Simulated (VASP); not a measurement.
# C (Fd-3m) in VASP: a series of runs

C is run at these levels: r2SCAN; tasks: single point.

Everything below comes from runs of VASP 6.6.1. Logs are shortened: lines on timing, memory, paths and dates and some standing lists are left out, and cuts for length are marked.

## Step 1: The cell of the first run

The structure is cubic, space group Fd-3m (No. 227). Conventional cell: a = 3.560 Å, b = 3.560 Å, c = 3.560 Å, α = 90.00°, β = 90.00°, γ = 90.00°. Within 2.1 Å of C (site symmetry -43m) lie 4 C at 1.54 Å.

## Step 2: Single point, r2SCAN

Contents of POSCAR:

```
C
1.0
    0.0000000000      1.7801060539      1.7801060539
    1.7801060539      0.0000000000      1.7801060539
    1.7801060539      1.7801060539      0.0000000000
C
2
Direct
   -0.1250000000     -0.1250000000     -0.1250000000
    0.1250000000      0.1250000000      0.1250000000
```

Contents of INCAR.step1:

```
SYSTEM = C
  PREC = Accurate
  ENCUT = 1430
  ISMEAR = -1
  SIGMA = 0.08
  LREAL = .False.
  LASPH = .True.
  NELM = 120
  NBANDS = 11
  GGA = PE
  ALGO = Normal
  EDIFF = 1E-5
  LWAVE = .True.
  LCHARG = .False.
  GGA_COMPAT = .False.
```

Contents of INCAR.step2:

```
SYSTEM = C
  PREC = Accurate
  ENCUT = 1430
  EDIFF = 1E-6
  ISMEAR = -1
  SIGMA = 0.08
  LREAL = .False.
  LASPH = .True.
  NELM = 120
  ALGO = Normal
  ISIF = 2
  LWAVE = .False.
  LCHARG = .False.
  METAGGA = R2SCAN
  LMIXTAU = .True.
  NBANDS = 11
  ISTART = 1
  GGA_COMPAT = .False.
```

Contents of KPOINTS:

```
Automatic mesh
0
Gamma
  20 20 20
  0 0 0
```

Potentials or basis: VASP PAW PBE potentials, release 64 (C_h).

Launch:

```console
cat potpaw_PBE.64/C_h/POTCAR > POTCAR
cp INCAR.step1 INCAR
mpirun -np 1 vasp_std > vasp.out
cp INCAR.step2 INCAR
mpirun -np 1 vasp_std > vasp.out
```

OUTCAR:

```text
SYSTEM = C
   PREC = Accurate
   ENCUT = 1430
   EDIFF = 1E-6
   ISMEAR = -1
   LREAL = .False.
   LASPH = .True.
   NELM = 120
   ISIF = 2
   METAGGA = R2SCAN
   ISTART = 1

 ion  position               nearest neighbor table
   1  0.875  0.875  0.875-
   2  0.125  0.125  0.125-

  LATTYP: Found a face centered cubic cell.
 ALAT       =     3.5602121078

  Lattice vectors:

 A1 = (   0.0000000000,   1.7801060539,   1.7801060539)
 A2 = (   1.7801060539,   0.0000000000,   1.7801060539)
 A3 = (   1.7801060539,   1.7801060539,   0.0000000000)

Analysis of symmetry for initial positions (statically):
=====================================================================
 Subroutine PRICEL returns:
 Original cell was already a primitive cell.

 Routine SETGRP: Setting up the symmetry group for a
 face centered cubic supercell.

 Subroutine GETGRP returns: Found 48 space group operations
 (whereof 12 operations were pure point group operations)
 out of a pool of 48 trial point group operations.

The static configuration has the point symmetry D_3d.
 The point group associated with its full space group is O_h .

Analysis of symmetry for dynamics (positions and initial velocities):
=====================================================================
 Subroutine PRICEL returns:
 Original cell was already a primitive cell.

 Routine SETGRP: Setting up the symmetry group for a
 face centered cubic supercell.

 Subroutine GETGRP returns: Found 48 space group operations
 (whereof 12 operations were pure point group operations)
 out of a pool of 48 trial point group operations.

The dynamic configuration has the point symmetry D_3d.
 The point group associated with its full space group is O_h .

 Subroutine INISYM returns: Found 48 space group operations
 (whereof 12 operations are pure point group operations),
 and found     1 'primitive' translations

----------------------------------------------------------------------------------------

                                     Primitive cell

  volume of cell :      11.2815

  direct lattice vectors                    reciprocal lattice vectors
     0.000000000  1.780106054  1.780106054    -0.280882141  0.280882141  0.280882141
     1.780106054  0.000000000  1.780106054     0.280882141 -0.280882141  0.280882141
     1.780106054  1.780106054  0.000000000     0.280882141  0.280882141 -0.280882141

  length of vectors
     2.517450124  2.517450124  2.517450124     0.486502140  0.486502140  0.486502140

  position of ions in fractional coordinates (direct lattice)
     0.875000000  0.875000000  0.875000000
     0.125000000  0.125000000  0.125000000

  ion indices of the primitive-cell ions
   primitive index   ion index
                 1           1
                 2           2

----------------------------------------------------------------------------------------

 KPOINTS: Automatic mesh

Automatic generation of k-mesh.
 Grid dimensions read from file:
 generate k-points for:   20   20   20

 Generating k-lattice:

  Cartesian coordinates                     Fractional coordinates (reciprocal lattice)
    -0.014044107  0.014044107  0.014044107     0.050000000  0.000000000  0.000000000
     0.014044107 -0.014044107  0.014044107     0.000000000  0.050000000  0.000000000
     0.014044107  0.014044107 -0.014044107     0.000000000  0.000000000  0.050000000

  Length of vectors
     0.024325107  0.024325107  0.024325107

  Shift w.r.t. Gamma in fractional coordinates (k-lattice)
     0.000000000  0.000000000  0.000000000

 Subroutine IBZKPT returns following result:
 ===========================================

 Found    256 irreducible k-points:

 Following reciprocal coordinates:
            Coordinates               Weight
  0.000000  0.000000  0.000000      1.000000
  0.050000  0.000000  0.000000      8.000000
  0.100000  0.000000  0.000000      8.000000
  0.150000  0.000000  0.000000      8.000000
  0.200000  0.000000  0.000000      8.000000
  0.250000  0.000000  0.000000      8.000000
[... 16 lines left out ...]
 -0.400000  0.050000  0.000000     24.000000
 -0.350000  0.050000  0.000000     24.000000
 [... further k-points ...]
   k-points           NKPTS =    256   k-points in BZ     NKDIM =    256   number of bands    NBANDS=     11
   number of dos      NEDOS =    301   number of ions     NIONS =      2
   total plane-waves  NPLWV =  32768
   dimension x,y,z NGX =    32 NGY =   32 NGZ =   32
   dimension x,y,z NGXF=    64 NGYF=   64 NGZF=   64
   ions per type =               2
   NGX,Y,Z   is equivalent  to a cutoff of  21.13, 21.13, 21.13 a.u.
   NGXF,Y,Z  is equivalent  to a cutoff of  42.26, 42.26, 42.26 a.u.
 SYSTEM =  C
   PREC   = accura    normal or accurate (medium, high low for compatibility)
   ISTART =      1    job   : 0-new  1-cont  2-samecut
   ICHARG =      0    charge: 1-file 2-atom 10-const
   ISPIN  =      1    spin polarized calculation?
   LNONCOLLINEAR =      F non collinear calculations
   LSORBIT =      F    spin-orbit coupling
   LASPH  =      T    aspherical Exc in radial PAW
   ENCUT  = 1430.0 eV 105.10 Ry   10.25 a.u.   7.76  7.76  7.76*2*pi/ulx,y,z
   NELM   =    120;   NELMIN=  2; NELMDL=  0     # of ELM steps
   EDIFF  = 0.1E-05   stopping-criterion for ELM
   LREAL  =      F    real-space projection
   EDIFFG = 0.1E-04   stopping-criterion for IOM
   NSW    =      0    number of steps for IOM
   IBRION =     -1    ionic relax: 0-MD 1-quasi-New 2-CG
   NFREE  =      0    steps in history (QN), initial steepest desc. (CG)
   ISIF   =      2    stress and relaxation
   ISYM   =      2    0-nonsym 1-usesym 2-fastsym
   POTIM  = 0.5000    time-step for ionic-motion
   TEBEG  =    0.0;   TEEND  =   0.0 temperature during run
   PSTRESS=    0.0 pullay stress
   NELECT =       8.0000    total number of electrons
   NUPDOWN=      -1.0000    fix difference up-down
   EMIN   =  10.00;   EMAX   =-10.00  energy-range for DOS
   EFERMI =   0.00;   METHOD = LEGACY
   ISMEAR =    -1;   SIGMA  =   0.08  broadening in eV -4-tet -1-fermi 0-gaus
   EFERMI_NEDOS =   21; number of points for ismear=-14 and -15
   IALGO  =     38    algorithm
   IMIX   =      4    mixing-type and parameters
     AMIX     =   0.40;   BMIX     =  1.00
     AMIX_MAG =   1.60;   BMIX_MAG =  1.00
  volume/ion in A,a.u.               =       5.64        38.07
  Fermi-wavevector in a.u.,A,eV,Ry     =   1.459875  2.758763 28.997206  2.131234
  Thomas-Fermi vector in A             =   2.576391
   LORBIT       =      0    0 simple, 1 ext, 2 COOP (PROOUT), +10 PAW based schemes
   METAGGA = R2SCAN    functional components
   LHFCALC =     F    Hartree Fock is set to
   AEXX    =    0.0000 exact exchange contribution
   IVDW    =     0    specifies the selected vdW correction
   LEPSILON=     F    determine dielectric tensor
   LRPA    =     F    only Hartree local field effects (RPA)
 non-spin polarized calculation
  energy-cutoff  :     1430.00
  volume of cell :       11.28
 maximum number of plane-waves:      1411
   NGX = 15   NGY = 15   NGZ = 15

 number of electron       8.0000000 magnetization

 Free energy of the ion-electron system (eV)
  ---------------------------------------------------
  ext. energy  EPLUGINS =         0.00000000
  ---------------------------------------------------
  free energy    TOTEN  =       -19.72263041 eV

  energy without entropy =      -19.72263041  energy(sigma->0) =      -19.72263041

 E-fermi :  12.3651     XC(G=0): -14.3000

 val. band max:       10.9941384918   @ k =   0.0000   0.0000   0.0000
 cond. band min:      15.3616062382   @ k =   0.3500   0.3500   0.0000
 fundamental gap:      4.3674677464
 Fermi energy:        12.3650765855

 k-point     1 :       0.0000    0.0000    0.0000
  band No.  band energies     occupation
      1     -11.7509      2.00000
      2      10.9941      2.00000
      3      10.9941      2.00000
      4      10.9941      2.00000
      5      16.8888      0.00000
      6      16.8888      0.00000
      7      16.8888      0.00000
      8      24.9785      0.00000
      9      31.4696      0.00000
     10      38.4070      0.00000
     11      38.4070      0.00000

 k-point     2 :       0.0500    0.0000    0.0000
  band No.  band energies     occupation
      1     -11.6783      2.00000
      2      10.4733      2.00000
      3      10.8620      2.00000
      4      10.8620      2.00000
      5      17.0619      0.00000
      6      17.0619      0.00000
      7      17.2111      0.00000
      8      25.0505      0.00000
      9      31.6003      0.00000
     10      37.2868      0.00000
     11      37.2868      0.00000

 k-point     3 :       0.1000    0.0000    0.0000
  band No.  band energies     occupation
      1     -11.4608      2.00000
      2       9.1984      2.00000
      3      10.5173      2.00000
      4      10.5173      2.00000
      5      17.5172      0.00000
      6      17.5172      0.00000
      7      17.9003      0.00000
      8      25.2650      0.00000
      9      31.9507      0.00000
     10      35.9577      0.00000
     11      35.9577      0.00000

 k-point     4 :       0.1500    0.0000    0.0000
  band No.  band energies     occupation
      1     -11.0995      2.00000
      2       7.5659      2.00000
      3      10.0628      2.00000
      4      10.0628      2.00000
      5      18.1172      0.00000
      6      18.1172      0.00000
      7      18.5968      0.00000
      8      25.6116      0.00000
      9      32.3969      0.00000
     10      34.9657      0.00000
     11      34.9657      0.00000
[... 239 lines left out ...]
 k-point    22 :      -0.4500    0.0500    0.0000
  band No.  band energies     occupation
      1      -5.9849      2.00000
      2      -2.7112      2.00000
      3       7.6667      2.00000
      4       7.9909      2.00000
      5      19.9007      0.00000
      6      20.0677      0.00000
      7      20.4705      0.00000
      8      27.7608      0.00000
      9      33.9107      0.00000
     10      36.7477      0.00000
     11      37.4813      0.00000

 k-point    23 :      -0.4000    0.0500    0.0000
  band No.  band energies     occupation
      1      -6.8998      2.00000
      2      -1.5167      2.00000
      3       7.6781      2.00000
      4       8.1991      2.00000
      5      19.9329      0.00000
      6      20.0040      0.00000
      7      20.4152      0.00000
      8      27.6173      0.00000
      9      33.6285      0.00000
     10      36.1718      0.00000
     11      36.9722      0.00000

 k-point    24 :      -0.3500    0.0500    0.0000
  band No.  band energies     occupation
      1      -7.9022      2.00000
      2      -0.0014      2.00000
      3       7.7879      2.00000
      4       8.4928      2.00000
      5      19.7507      0.00000
      6      20.0627      0.00000
      7      20.3096      0.00000
      8      27.3338      0.00000
      9      33.3571      0.00000
     10      34.8903      0.00000
     11      36.6937      0.00000

 [... further k-points ...]

------------------------ aborting loop because EDIFF is reached ----------------------------------------

  FORCE on cell =-STRESS in cart. coord.  units (eV):
  Direction    XX          YY          ZZ          XY          YZ          ZX
  --------------------------------------------------------------------------------------
  -------------------------------------------------------------------------------------
  Total       -0.0424537     -0.0424537     -0.0424537     -0.0000000     -0.0000000     -0.0000000
  in kB       -6.0291889     -6.0291889     -6.0291889     -0.0000000     -0.0000000     -0.0000000
  external PRESSURE =      -6.0291889 kB  Pullay stress =       0.0000000 kB

 VOLUME and BASIS-vectors are now :
 -----------------------------------------------------------------------------
  energy-cutoff  :     1430.00
  volume of cell :       11.28
      direct lattice vectors                 reciprocal lattice vectors
     0.000000000  1.780106054  1.780106054    -0.280882141  0.280882141  0.280882141
     1.780106054  0.000000000  1.780106054     0.280882141 -0.280882141  0.280882141
     1.780106054  1.780106054  0.000000000     0.280882141  0.280882141 -0.280882141

 POSITION                                       TOTAL-FORCE (eV/Angst)
 -----------------------------------------------------------------------------------
      3.11519      3.11519      3.11519        -0.000000     -0.000000     -0.000000
      0.44503      0.44503      0.44503         0.000000      0.000000      0.000000
 -----------------------------------------------------------------------------------
    total drift:                                0.000000      0.000000     -0.000000

  FREE ENERGIE OF THE ION-ELECTRON SYSTEM (eV)
  ---------------------------------------------------
  free  energy   TOTEN  =       -19.7226304105 eV

  energy  without entropy=      -19.7226304103  energy(sigma->0) =      -19.72263041
```

It took 6.9 min on 1 thread of AMD EPYC 7R43 (Zen 3), shared host; peak memory 0.22 GiB.

What came out:

```yaml
Free_energy: -19.7226 eV
Pressure: -0.6 GPa
Band_gap_on_the_k_mesh: 4.37 eV (least direct gap 5.89 eV)
```

Levels at points of the mesh, in eV from the valence-band top:
```tsv
k point	band 2	band 3	band 4	band 5	band 6	band 7
(0.00, 0.00, 0.00)	0.00	0.00	0.00	5.89	5.89	5.89
(0.50, 0.00, 0.00)	-14.08	-2.98	-2.98	8.94	8.94	9.23
(0.50, 0.50, 0.00)	-13.61	-6.68	-6.68	5.04	5.04	18.00
```

Caveat: the PAW data sets were made with another functional, which shifts forces and pressure a little.

## Step 3: Single point, r2SCAN (4.06 Å³/atom)

This run uses another cell than the first one, of 4.06 Å³/atom.

Contents of POSCAR:

```
C
1.0
    0.0000000000      1.5954751438      1.5954751438
    1.5954751438      0.0000000000      1.5954751438
    1.5954751438      1.5954751438      0.0000000000
C
2
Direct
   -0.1250000000     -0.1250000000     -0.1250000000
    0.1250000000      0.1250000000      0.1250000000
```

Contents of INCAR.step1:

```
ALGO = Normal
EDIFF = 1E-5
ENCUT = 660
GGA = PE
GGA_COMPAT = F
ISMEAR = -1
LASPH = T
LCHARG = F
LREAL = F
LWAVE = T
NBANDS = 11
NELM = 120
PREC = Accurate
SIGMA = 0.08
```

Contents of INCAR.step2:

```
ALGO = Normal
EDIFF = 1E-6
ENCUT = 660
GGA_COMPAT = F
ISIF = 2
ISMEAR = -1
ISTART = 1
LASPH = T
LCHARG = T
LELF = T
LMIXTAU = T
LREAL = F
LVHAR = T
LWAVE = F
METAGGA = R2SCAN
NBANDS = 11
NELM = 120
PREC = Accurate
SIGMA = 0.08
```

Contents of KPOINTS:

```
k-points
0
Gamma
  20 20 20
```

Potentials or basis: VASP PAW PBE potentials, release 64 (C).

Launch:

```console
cat potpaw_PBE.64/C/POTCAR > POTCAR
cp INCAR.step1 INCAR
mpirun -np 1 vasp_std > vasp.out
cp INCAR.step2 INCAR
mpirun -np 1 vasp_std > vasp.out
```

Wall time 1.8 min (1 thread of AMD EPYC (Zen 4), shared host); peak memory 0.11 GiB.

It converged, with:

| Quantity | Value |
| --- | --- |
| Free energy | -17.5905 eV |
| Pressure | 267.2 GPa |
| Band gap on the k mesh | 5.18 eV (least direct gap 6.76 eV) |

Levels at points of the mesh, in eV from the valence-band top:
| k point | band 1 | band 2 | band 3 | band 4 | band 5 | band 6 | band 7 | band 8 | band 9 |
| --- | --- | --- | --- | --- | --- | --- | --- | --- | --- |
| (0.00, 0.00, 0.00) | -27.88 | 0.00 | 0.00 | 0.00 | 6.76 | 6.76 | 6.76 | 22.60 | 25.70 |
| (0.50, 0.00, 0.00) | -19.69 | -18.45 | -4.00 | -4.00 | 10.25 | 10.25 | 14.35 | 19.78 | 29.26 |
| (0.50, 0.50, 0.00) | -16.41 | -16.41 | -9.07 | -9.07 | 5.73 | 5.73 | 23.83 | 23.83 | 32.26 |

Caveat: the cell stands under pressure; the PAW data sets were made with another functional, which shifts forces and pressure a little.
